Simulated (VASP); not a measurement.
# NbInSe4 (P6/mmm) in VASP: notebook

NbInSe4 is run at these levels: PBE; tasks: single point.

Everything below comes from runs of VASP 6.6.1. Logs are shortened: lines on timing, memory, paths and dates and some standing lists are left out, and cuts for length are marked.

## Step 1: The cell of the first run

It takes space group P6/mmm (No. 191, hexagonal). The conventional cell has a = 4.945 Å, b = 4.945 Å, c = 6.284 Å, α = 90.00°, β = 90.00°, γ = 120.00°. Within 3.8 Å of Nb (site symmetry 6/mmm) lie 6 Se at 2.85 Å and 2 In at 3.14 Å. In (site symmetry 6/mmm) has 6 Se at 2.85 Å and 2 Nb at 3.14 Å within 3.8 Å. Se (site symmetry -6m2) has 5 Se at 2.85 to 3.14 Å and 3 Nb at 2.85 Å within 3.8 Å. Se (site symmetry -6m2) has 5 Se at 2.85 to 3.14 Å and 3 In at 2.85 Å within 3.8 Å.

The cell was generated, and may not be a known phase.

## Step 2: Single point, PBE, collinear spin

Contents of INCAR:

```
SYSTEM = NbInSe4
PREC     = Accurate       ! precision mode
ENCUT    = 520            ! plane-wave cutoff, eV
EDIFF    = 1E-6           ! SCF threshold, eV
ISMEAR   = 0              ! smearing method
SIGMA    = 0.1            ! smearing width, eV
LREAL    = .False.        ! projectors in reciprocal space
LASPH    = .True.         ! aspherical terms in the spheres
NELM     = 150            ! most SCF steps
ALGO     = Normal         ! electronic algorithm
ISIF     = 2              ! what is computed and relaxed
LWAVE    = .False.        ! write WAVECAR
LCHARG   = .False.        ! write CHGCAR
ISPIN    = 2              ! spin polarisation
MAGMOM   = 0.75 -0.02 -0.08 -0.08 -0.15 -0.15 ! initial moments
LORBIT   = 11             ! projections on sites
LMAXMIX  = 4              ! l up to which the mixer works
GGA      = PE             ! functional
NBANDS   = 38             ! bands
```

Contents of KPOINTS:

```
regular mesh
0
Gamma
  3 3 4
  0 0 0
```

Contents of POSCAR:

```
NbInSe4
1.0
    4.9445609516      0.0000000000      0.0000000000
   -2.4722804758      4.2821153947      0.0000000000
    0.0000000000      0.0000000000      6.2844066942
Nb In Se
1 1 4
Direct
    0.0000000000      0.0000000000      0.0000000000
    0.0000000000      0.0000000000      0.5000000000
    0.3333333333      0.6666666667      0.0000000000
    0.6666666667      0.3333333333      0.0000000000
    0.3333333333      0.6666666667      0.5000000000
    0.6666666667      0.3333333333      0.5000000000
```

Potentials or basis: VASP PAW PBE potentials, release 64 (Nb_sv, In_d, Se).

Run with:

```sh
> cat potpaw_PBE.64/Nb_sv/POTCAR potpaw_PBE.64/In_d/POTCAR potpaw_PBE.64/Se/POTCAR > POTCAR
> mpirun -np 1 vasp_std > vasp.out
```

OUTCAR:

```text
SYSTEM = NbInSe4
   PREC = Accurate
   ENCUT = 520
   EDIFF = 1E-6
   ISMEAR = 0
   LREAL = .False.
   LASPH = .True.
   NELM = 150
   ISIF = 2
   ISPIN = 2
   LORBIT = 11
   GGA = PE

 ion  position               nearest neighbor table
   1  0.000  0.000  0.000-   3 2.85   4 2.85   4 2.85   3 2.85   4 2.85   3 2.85   2 3.14   2 3.14

   2  0.000  0.000  0.500-   5 2.85   6 2.85   6 2.85   5 2.85   6 2.85   5 2.85   1 3.14   1 3.14

   3  0.333  0.667  0.000-   1 2.85   1 2.85   1 2.85
   4  0.667  0.333  0.000-   1 2.85   1 2.85   1 2.85
   5  0.333  0.667  0.500-   2 2.85   2 2.85   2 2.85
   6  0.667  0.333  0.500-   2 2.85   2 2.85   2 2.85

  LATTYP: Found a hexagonal cell.
 ALAT       =     4.9445609516
 C/A-ratio  =     1.2709736528

  Lattice vectors:

 A1 = (   4.9445609516,   0.0000000000,   0.0000000000)
 A2 = (  -2.4722804758,   4.2821153947,   0.0000000000)
 A3 = (   0.0000000000,   0.0000000000,   6.2844066942)

Analysis of symmetry for initial positions (statically):
=====================================================================
 Subroutine PRICEL returns:
 Original cell was already a primitive cell.

 Routine SETGRP: Setting up the symmetry group for a
 hexagonal supercell.

 Subroutine GETGRP returns: Found 24 space group operations
 (whereof 24 operations were pure point group operations)
 out of a pool of 24 trial point group operations.

The static configuration has the point symmetry D_6h.

Analysis of symmetry for dynamics (positions and initial velocities):
=====================================================================
 Subroutine PRICEL returns:
 Original cell was already a primitive cell.

 Routine SETGRP: Setting up the symmetry group for a
 hexagonal supercell.

 Subroutine GETGRP returns: Found 24 space group operations
 (whereof 24 operations were pure point group operations)
 out of a pool of 24 trial point group operations.

The dynamic configuration has the point symmetry D_6h.

Analysis of structural, dynamic, and magnetic symmetry:
=====================================================================
 Subroutine PRICEL returns:
 Original cell was already a primitive cell.

 Routine SETGRP: Setting up the symmetry group for a
 hexagonal supercell.

 Subroutine GETGRP returns: Found 24 space group operations
 (whereof 24 operations were pure point group operations)
 out of a pool of 24 trial point group operations.

The overall configuration has the point symmetry D_6h.

 Subroutine INISYM returns: Found 24 space group operations
 (whereof 24 operations are pure point group operations),
 and found     1 'primitive' translations

----------------------------------------------------------------------------------------

                                     Primitive cell

  volume of cell :     133.0609

  direct lattice vectors                    reciprocal lattice vectors
     4.944560952  0.000000000  0.000000000     0.202242426  0.116764719  0.000000000
    -2.472280476  4.282115395  0.000000000     0.000000000  0.233529438  0.000000000
     0.000000000  0.000000000  6.284406694     0.000000000  0.000000000  0.159124011

  length of vectors
     4.944560952  4.944560952  6.284406694     0.233529438  0.233529438  0.159124011

  position of ions in fractional coordinates (direct lattice)
     0.000000000  0.000000000  0.000000000
     0.000000000  0.000000000  0.500000000
     0.333333333  0.666666667  0.000000000
     0.666666667  0.333333333  0.000000000
     0.333333333  0.666666667  0.500000000
     0.666666667  0.333333333  0.500000000

  ion indices of the primitive-cell ions
   primitive index   ion index
                 1           1
                 2           2
                 3           3
                 4           4
                 5           5
                 6           6

----------------------------------------------------------------------------------------

 KPOINTS: regular mesh

Automatic generation of k-mesh.
 Grid dimensions read from file:
[... 28 lines left out ...]
  0.000000  0.000000  0.500000      1.000000
  0.333333  0.000000  0.500000      6.000000
  0.333333  0.333333  0.500000      2.000000
   k-points           NKPTS =      9   k-points in BZ     NKDIM =      9   number of bands    NBANDS=     38
   number of dos      NEDOS =    301   number of ions     NIONS =      6
   total plane-waves  NPLWV =  76800
   dimension x,y,z NGX =    40 NGY =   40 NGZ =   48
   dimension x,y,z NGXF=    80 NGYF=   80 NGZF=   96
   ions per type =               1   1   4
   NGX,Y,Z   is equivalent  to a cutoff of  13.45, 13.45, 12.70 a.u.
   NGXF,Y,Z  is equivalent  to a cutoff of  26.90, 26.90, 25.40 a.u.
 SYSTEM =  NbInSe4
   PREC   = accura    normal or accurate (medium, high low for compatibility)
   ISTART =      0    job   : 0-new  1-cont  2-samecut
   ICHARG =      2    charge: 1-file 2-atom 10-const
   ISPIN  =      2    spin polarized calculation?
   LNONCOLLINEAR =      F non collinear calculations
   LSORBIT =      F    spin-orbit coupling
   LASPH  =      T    aspherical Exc in radial PAW
   ENCUT  =  520.0 eV  38.22 Ry    6.18 a.u.   9.19  9.19 11.68*2*pi/ulx,y,z
   NELM   =    150;   NELMIN=  2; NELMDL= -5     # of ELM steps
   EDIFF  = 0.1E-05   stopping-criterion for ELM
   LREAL  =      F    real-space projection
   EDIFFG = 0.1E-04   stopping-criterion for IOM
   NSW    =      0    number of steps for IOM
   IBRION =     -1    ionic relax: 0-MD 1-quasi-New 2-CG
   NFREE  =      0    steps in history (QN), initial steepest desc. (CG)
   ISIF   =      2    stress and relaxation
   ISYM   =      2    0-nonsym 1-usesym 2-fastsym
   POTIM  = 0.5000    time-step for ionic-motion
   TEBEG  =    0.0;   TEEND  =   0.0 temperature during run
   PSTRESS=    0.0 pullay stress
   NELECT =      50.0000    total number of electrons
   NUPDOWN=      -1.0000    fix difference up-down
   EMIN   =  10.00;   EMAX   =-10.00  energy-range for DOS
   EFERMI =   0.00;   METHOD = LEGACY
   ISMEAR =     0;   SIGMA  =   0.10  broadening in eV -4-tet -1-fermi 0-gaus
   EFERMI_NEDOS =   21; number of points for ismear=-14 and -15
   IALGO  =     38    algorithm
   IMIX   =      4    mixing-type and parameters
     AMIX     =   0.40;   BMIX     =  1.00
     AMIX_MAG =   1.60;   BMIX_MAG =  1.00
  volume/ion in A,a.u.               =      22.18       149.66
  Fermi-wavevector in a.u.,A,eV,Ry     =   1.181358  2.232442 18.988369  1.395606
  Thomas-Fermi vector in A             =   2.317633
   LORBIT       =     11    0 simple, 1 ext, 2 COOP (PROOUT), +10 PAW based schemes
   GGA     = PE    functional components
   LHFCALC =     F    Hartree Fock is set to
   AEXX    =    0.0000 exact exchange contribution
   IVDW    =     0    specifies the selected vdW correction
   LEPSILON=     F    determine dielectric tensor
   LRPA    =     F    only Hartree local field effects (RPA)
 spin polarized calculation
 Gauss-broadening in eV      SIGMA  =   0.10
  energy-cutoff  :      520.00
  volume of cell :      133.06
 maximum number of plane-waves:      3624
 NGX is ok and might be reduce to    40

 number of electron      50.0000007 magnetization      -0.0017785

 number of electron      50.0000007 magnetization       0.0000438

 Free energy of the ion-electron system (eV)
  ---------------------------------------------------
  ext. energy  EPLUGINS =         0.00000000
  ---------------------------------------------------
  free energy    TOTEN  =       -25.57021181 eV

  energy without entropy =      -25.55231996  energy(sigma->0) =      -25.56126589

 E-fermi :   6.2105     XC(G=0): -10.4233

 val. band max:        6.2032933595   @ k =   0.3333   0.3333   0.0000
 cond. band min:       6.2429386814   @ k =   0.3333   0.0000   0.0000
 fundamental gap:      0.0396453219
 Fermi energy:         6.2104890057

 spin component 1

 k-point     1 :       0.0000    0.0000    0.0000
  band No.  band energies     occupation
      1     -49.4274      1.00000
      2     -25.5035      1.00000
      3     -25.5035      1.00000
      4     -25.3247      1.00000
      5      -9.2027      1.00000
      6      -8.3207      1.00000
[... 349 lines left out ...]
     36      13.2807      0.00000
     37      13.9835      0.00000
 Fermi energy:         6.2104890057

 spin component 2

 k-point     1 :       0.0000    0.0000    0.0000
  band No.  band energies     occupation
      1     -49.4284      1.00000
      2     -25.5045      1.00000
      3     -25.5045      1.00000
      4     -25.3263      1.00000
      5      -9.2021      1.00000
      6      -8.3206      1.00000
[... 349 lines left out ...]
     36      13.2809      0.00000
     37      13.9831      0.00000
 [bands above 37 left out]

------------------------ aborting loop because EDIFF is reached ----------------------------------------

  FORCE on cell =-STRESS in cart. coord.  units (eV):
  Direction    XX          YY          ZZ          XY          YZ          ZX
  --------------------------------------------------------------------------------------
  -------------------------------------------------------------------------------------
  Total       -0.3666543     -0.3666543     -1.0067380      0.0000000     -0.0000000      0.0000000
  in kB       -4.4148609     -4.4148609    -12.1220660      0.0000000     -0.0000000      0.0000000
  external PRESSURE =      -6.9839293 kB  Pullay stress =       0.0000000 kB

 VOLUME and BASIS-vectors are now :
 -----------------------------------------------------------------------------
  energy-cutoff  :      520.00
  volume of cell :      133.06
      direct lattice vectors                 reciprocal lattice vectors
     4.944560952  0.000000000  0.000000000     0.202242426  0.116764719  0.000000000
    -2.472280476  4.282115395  0.000000000     0.000000000  0.233529438  0.000000000
     0.000000000  0.000000000  6.284406694     0.000000000  0.000000000  0.159124011

 POSITION                                       TOTAL-FORCE (eV/Angst)
 -----------------------------------------------------------------------------------
      0.00000      0.00000      0.00000        -0.000000      0.000000      0.000000
      0.00000      0.00000      3.14220        -0.000000      0.000000      0.000000
     -0.00000      2.85474      0.00000        -0.000000      0.000000     -0.000000
      2.47228      1.42737      0.00000        -0.000000      0.000000      0.000000
     -0.00000      2.85474      3.14220         0.000000      0.000000      0.000000
      2.47228      1.42737      3.14220        -0.000000      0.000000     -0.000000
 -----------------------------------------------------------------------------------
    total drift:                                0.000000     -0.000000      0.000000

  FREE ENERGIE OF THE ION-ELECTRON SYSTEM (eV)
  ---------------------------------------------------
  free  energy   TOTEN  =       -25.5702118149 eV

  energy  without entropy=      -25.5523199566  energy(sigma->0) =      -25.56126589

 total charge

# of ion       s       p       d       tot
------------------------------------------
    1        2.138   5.957   2.341  10.436
    2        0.932   0.592   9.884  11.407
    3        1.497   2.181   0.056   3.734
    4        1.497   2.181   0.056   3.734
    5        1.532   2.126   0.055   3.713
    6        1.532   2.126   0.055   3.713
--------------------------------------------------
tot          9.128  15.162  12.447  36.736

 magnetization (x)

# of ion       s       p       d       tot
------------------------------------------
    1       -0.000  -0.000  -0.002  -0.002
    2       -0.000   0.000   0.000   0.000
    3        0.000   0.000  -0.000   0.000
    4        0.000   0.000  -0.000   0.000
    5        0.000   0.001   0.000   0.001
    6        0.000   0.001   0.000   0.001
--------------------------------------------------
tot          0.000   0.002  -0.002  -0.000
```

It took 1.8 min on 1 thread of Intel Xeon 6975P-C (Granite Rapids), shared host; peak memory 0.35 GiB.

Results:

```
Free energy                                           : -25.5702 eV
Pressure                                              : -0.7 GPa
Band gap on the k mesh                                : zero (filled and empty bands overlap)
Net moment                                            : 0.00 μB per cell
Valence electrons inside the program's atomic spheres : Nb 10.44; In 11.41; Se 3.73, 3.71 (each value once)
```

Levels at points of the mesh, in eV from the Fermi level:
Spin up:
```csv
k point,band 23,band 24,band 25,band 26,band 27,band 28
"(0.00, 0.00, 0.00)",-0.93,-0.93,-0.28,0.04,0.04,1.39
"(0.00, 0.00, 0.50)",-1.28,-1.28,-0.62,-0.51,-0.25,0.38
```
Spin down:
```tsv
k point	band 23	band 24	band 25	band 26	band 27	band 28
(0.00, 0.00, 0.00)	-0.93	-0.93	-0.28	0.03	0.03	1.39
(0.00, 0.00, 0.50)	-1.28	-1.28	-0.62	-0.51	-0.25	0.38
```

Caveat: the k points lie up to 0.49 Å⁻¹ apart, too coarse for converged energies and pressures of a metal; spin-orbit coupling is left out, which moves the levels of the heavy elements.

## Step 3: Single point, PBE, collinear spin

This run uses another cell than the first one, of 29.65 Å³/atom.

Contents of INCAR:

```
PREC = Accurate ; ENCUT = 520
EDIFF = 1E-6 ; ISMEAR = 0
SIGMA = 0.1 ; LREAL = F
LASPH = T ; NELM = 150
ALGO = Normal ; ISIF = 2
LWAVE = F ; LCHARG = F
ISPIN = 2 ; MAGMOM = 1.89 0.03 -0.15 -0.15 0.27 0.27
LORBIT = 11 ; LMAXMIX = 4
GGA = PE ; NBANDS = 38
```

Contents of KPOINTS:

```
Automatic mesh
0
Gamma
  3 3 4
```

Contents of POSCAR:

```
NbInSe4
1.0
    5.7765381200      0.0000000000      0.0000000000
   -2.8882690600      5.0026287600      0.0000000000
    0.0000000000      0.0000000000      6.1566923600
Nb In Se
1 1 4
Direct
    0.0000000000      0.0000000000      0.0000000000
    0.0000000000      0.0000000000      0.5000000000
    0.3333333300      0.6666666700      0.0000000000
    0.6666666700      0.3333333300      0.0000000000
    0.3333333300      0.6666666700      0.5000000000
    0.6666666700      0.3333333300      0.5000000000
```

Potentials or basis: VASP PAW PBE potentials, release 64 (Nb_sv, In_d, Se).

Run with:

```sh
> cat potpaw_PBE.64/Nb_sv/POTCAR potpaw_PBE.64/In_d/POTCAR potpaw_PBE.64/Se/POTCAR > POTCAR
> mpirun -np 1 vasp_std > vasp.out
```

Run time: 3.1 min. Hardware: 1 thread of Intel Xeon 6975P-C (Granite Rapids), shared host; peak memory 0.46 GiB.

It converged, with:

- Free energy: -23.0918 eV
- Pressure: -10.6 GPa
- Net moment: 2.18 μB per cell
- Site moments: Nb +1.60; In +0.02; Se -0.12, +0.08 (each value once) μB
- Valence electrons inside the program's atomic spheres: Nb 10.42; In 11.22; Se 3.61, 3.60 (each value once)

Stress tensor (GPa, compression positive):
```
-10.83   0.00   0.00
  0.00 -10.83   0.00
  0.00   0.00 -10.08
```

Levels at points of the mesh, in eV from the Fermi level:
Spin up:
```tsv
k point	band 23	band 24	band 25	band 26	band 27	band 28	band 29	band 30
(0.00, 0.00, 0.00)	-0.48	-0.48	-0.36	-0.36	0.68	1.13	1.13	1.40
(0.00, 0.00, 0.50)	-1.05	-1.05	-0.94	-0.78	-0.75	-0.05	-0.05	0.80
```
Spin down:
| k point | band 22 | band 23 | band 24 | band 25 | band 26 | band 27 |
| --- | --- | --- | --- | --- | --- | --- |
| (0.00, 0.00, 0.00) | -1.86 | -0.40 | -0.40 | 1.37 | 1.42 | 1.42 |
| (0.00, 0.00, 0.50) | -1.49 | -1.09 | -1.09 | -0.85 | -0.69 | -0.25 |

Caveat: the k points lie up to 0.42 Å⁻¹ apart; spin-orbit coupling is left out, which moves the levels of the heavy elements.

## Step 4: Single point, PBE, collinear spin

This run uses another cell than the first one, of 21.91 Å³/atom.

Contents of INCAR:

```
PREC     = Accurate       # precision mode
ENCUT    = 520            # plane-wave cutoff, eV
EDIFF    = 1E-7           # SCF threshold, eV
ISMEAR   = 0              # smearing method
SIGMA    = 0.1            # smearing width, eV
LREAL    = F              # projectors in reciprocal space
LASPH    = T              # aspherical terms in the spheres
NELM     = 150            # most SCF steps
ALGO     = Normal         # electronic algorithm
ISIF     = 2              # what is computed and relaxed
LWAVE    = F              # write WAVECAR
LCHARG   = F              # write CHGCAR
ISPIN    = 2              # spin polarisation
MAGMOM   = 0.75 0 0 0 -0.15 -0.15 # initial moments
LORBIT   = 11             # projections on sites
LMAXMIX  = 4              # l up to which the mixer works
GGA      = PE             # functional
NBANDS   = 38             # bands
```

Contents of KPOINTS:

```
Automatic mesh
0
Gamma
  6 6 4
```

Contents of POSCAR:

```
NbInSe4
1.0
    5.0302491634      0.0000000000      0.0000000000
   -2.5151245817      4.3563235629      0.0000000000
    0.0000000000      0.0000000000      5.9990318885
Nb In Se
1 1 4
Direct
    0.0000000000      0.0000000000      0.0000000000
    0.0000000000      0.0000000000      0.5000000000
    0.3333333333      0.6666666667      0.0000000000
    0.6666666667      0.3333333333      0.0000000000
    0.3333333333      0.6666666667      0.5000000000
    0.6666666667      0.3333333333      0.5000000000
```

Run with:

```sh
> cat potpaw_PBE.64/Nb_sv/POTCAR potpaw_PBE.64/In_d/POTCAR potpaw_PBE.64/Se/POTCAR > POTCAR
> mpirun -np 1 vasp_std > vasp.out
```

Run time: 5.2 min. Hardware: 1 thread of Intel Xeon 6975P-C (Granite Rapids), shared host; peak memory 0.41 GiB.

It converged, with:

| Property | Result |
| --- | --- |
| Free energy | -25.2491 eV |
| Pressure | -0.7 GPa |
| Band gap on the k mesh | zero (filled and empty bands overlap) |
| Net moment | 0.00 μB per cell |
| Valence electrons inside the program's atomic spheres | Nb 10.44; In 11.40; Se 3.73, 3.70 (each value once) |

Stress tensor (GPa, compression positive):
```
-1.36  0.00  0.00
 0.00 -1.36  0.00
 0.00  0.00  0.69
```

Levels at points of the mesh, in eV from the Fermi level:
Spin up:
| k point | band 23 | band 24 | band 25 | band 26 | band 27 | band 28 |
| --- | --- | --- | --- | --- | --- | --- |
| (0.00, 0.00, 0.00) | -0.72 | -0.72 | 0.02 | 0.02 | 0.60 | 1.51 |
| (0.50, 0.00, 0.00) | -0.23 | -0.09 | 0.33 | 0.49 | 0.64 | 0.68 |
| (0.00, 0.00, 0.50) | -1.22 | -1.22 | -0.68 | -0.63 | -0.56 | 0.49 |
| (0.50, 0.00, 0.50) | -1.09 | -1.01 | -0.62 | 0.04 | 0.34 | 0.56 |
Spin down:
| k point | band 23 | band 24 | band 25 | band 26 | band 27 | band 28 |
| --- | --- | --- | --- | --- | --- | --- |
| (0.00, 0.00, 0.00) | -0.72 | -0.72 | 0.02 | 0.02 | 0.60 | 1.51 |
| (0.50, 0.00, 0.00) | -0.23 | -0.09 | 0.33 | 0.49 | 0.64 | 0.68 |
| (0.00, 0.00, 0.50) | -1.22 | -1.22 | -0.68 | -0.63 | -0.56 | 0.49 |
| (0.50, 0.00, 0.50) | -1.09 | -1.01 | -0.62 | 0.03 | 0.34 | 0.56 |

Caveat: spin-orbit coupling is left out, which moves the levels of the heavy elements.

## Step 5: The runs side by side

```tsv
cell	k mesh	gap on the mesh (eV)	pressure (GPa)	moment (μB)
a = 4.945, b = 4.945, c = 6.284 Å, angles 90.0, 90.0, 120.0°, 6 atoms	3 × 3 × 4	none	-0.7	0.00
a = 5.777, b = 5.777, c = 6.157 Å, angles 90.0, 90.0, 120.0°, 6 atoms	3 × 3 × 4	none	-10.6	2.18
a = 5.030, b = 5.030, c = 5.999 Å, angles 90.0, 90.0, 120.0°, 6 atoms	6 × 6 × 4	none	-0.7	0.00
```

Alike in all rows: task single point; level PBE; potentials or basis VASP PAW PBE potentials, release 64 (Nb_sv, In_d, Se); spin collinear; cutoff (eV) 520; smearing gaussian 0.1 eV.

Caveats: some runs use coarse meshes; spin-orbit coupling is left out, which moves the levels of the heavy elements.

Absolute energies hang on the potentials; compare differences alone.

The gap in the log of VASP goes by the Fermi energy; the results here count the filled bands.